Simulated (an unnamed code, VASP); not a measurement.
One calculation of Ga4Sb3As, two programs

INCAR

```
SYSTEM = Ga4Sb3As
ALGO     = Normal         ! electronic algorithm
EDIFF    = 1E-7           ! SCF threshold, eV
EDIFFG   = -0.04          ! ionic threshold
ENCUT    = 600            ! plane-wave cutoff, eV
GGA      = PE             ! functional
IBRION   = 2              ! ionic algorithm
ISIF     = 3              ! what is computed and relaxed
ISMEAR   = 0              ! smearing method
LASPH    = .TRUE.         ! aspherical terms in the spheres
LCHARG   = .FALSE.        ! write CHGCAR
LREAL    = .FALSE.        ! projectors in reciprocal space
LWAVE    = .FALSE.        ! write WAVECAR
NELM     = 100            ! most SCF steps
NSW      = 90             ! ionic steps
PREC     = Accurate       ! precision mode
SIGMA    = 0.1            ! smearing width, eV
```

KPOINTS

```
k-points
0
G
  4 4 4
  0 0 0
```

File POSCAR:

```
Ga4Sb3As
1.0
    5.7322454400      0.0000000000      0.0000000000
    0.0000000000      5.7322454400      0.0000000000
    0.0000000000      0.0000000000      5.7322454400
Ga Sb As
4 3 1
Direct
    0.2500000000      0.7500000000      0.2500000000
    0.2500000000      0.2500000000      0.7500000000
    0.7500000000      0.7500000000      0.7500000000
    0.7500000000      0.2500000000      0.2500000000
    0.5000000000      0.0000000000      0.0000000000
    0.0000000000      0.0000000000      0.5000000000
    0.0000000000      0.5000000000      0.0000000000
    0.5000000000      0.5000000000      0.5000000000
```

Input for the unnamed code:

```yaml
crystal:
  lattice:
    - [5.73224544, 0.0, 0.0]
    - [0.0, 5.73224544, 0.0]
    - [0.0, 0.0, 5.73224544]
  atoms:
    - { symbol: Ga, position: [0.25, 0.75, 0.25] }
    - { symbol: Ga, position: [0.25, 0.25, 0.75] }
    - { symbol: Ga, position: [0.75, 0.75, 0.75] }
    - { symbol: Ga, position: [0.75, 0.25, 0.25] }
    - { symbol: Sb, position: [0.5, 0.0, 0.0] }
    - { symbol: Sb, position: [0.0, 0.0, 0.5] }
    - { symbol: Sb, position: [0.0, 0.5, 0.0] }
    - { symbol: As, position: [0.5, 0.5, 0.5] }
basis:
  ecutwfc: 420
kpoints:
  mp_grid: { grid: [4, 4, 4] }
hamiltonian:
  xc: pbe
scf:
  occupations: { method: gaussian, width: 0.1 }
  lower_state_search: "off"
output:
  forces: true
  stress: true
  eigenvalues: true
relax:
  adjacent_minimum: "off"
  f_tol: 0.04
  max_steps: 70
  cell: { stress_tol: 0.4 }
```

Alike in both runs: task relaxation of cell and atoms; functional PBE; k mesh 4 × 4 × 4; occupations gaussian, width 0.1 eV; no spin polarisation.

```csv
,VASP,unnamed code
version,VASP 6.6.1,unnamed code
potentials or method,"VASP PAW PBE potentials, release 64 (Ga_d, Sb, As), cutoff 600 eV","scalar-relativistic, plane waves, PAW"
valence electrons in the cell,72,112
```

VASP gave:

```
gap on the k mesh at the Fermi level, each at its own relaxed structure (eV) : none
relaxed volume (Å³/atom)                                                     : 28.47
relaxed length of the cell vector where the two differ most in proportion (Å)              : 6.107
```

Question: Estimate the unnamed code's values.

Answer: gap on the k mesh at the Fermi level, each at its own relaxed structure (eV): none; relaxed volume (Å³/atom): 28.36; relaxed length of the cell vector where the two differ most in proportion (Å): 6.099.

A gap of «none» marks a metal or a gap that the smearing closes. VASP's potentials hold 72 valence electrons a cell and the unnamed code's 112, so a difference there can come from the potentials and not from the codes.

Neither program's run includes spin-orbit coupling. Noted on VASP's run: the volume moved by over 15 %.

How long it took:

- unnamed code: 35 s of wall time on 1 thread of an Intel Xeon Platinum 8488C (Sapphire Rapids), started by `dft run input.yaml --threads 1 --pin off --max-ram 2560MiB --backend cpu --events-out ev --progress --plain --runs-dir out`.

Each run was timed once on a shared host, so it is rough. The unnamed code's time covers its whole relaxation, of 5 steps. The unnamed code was a development build.
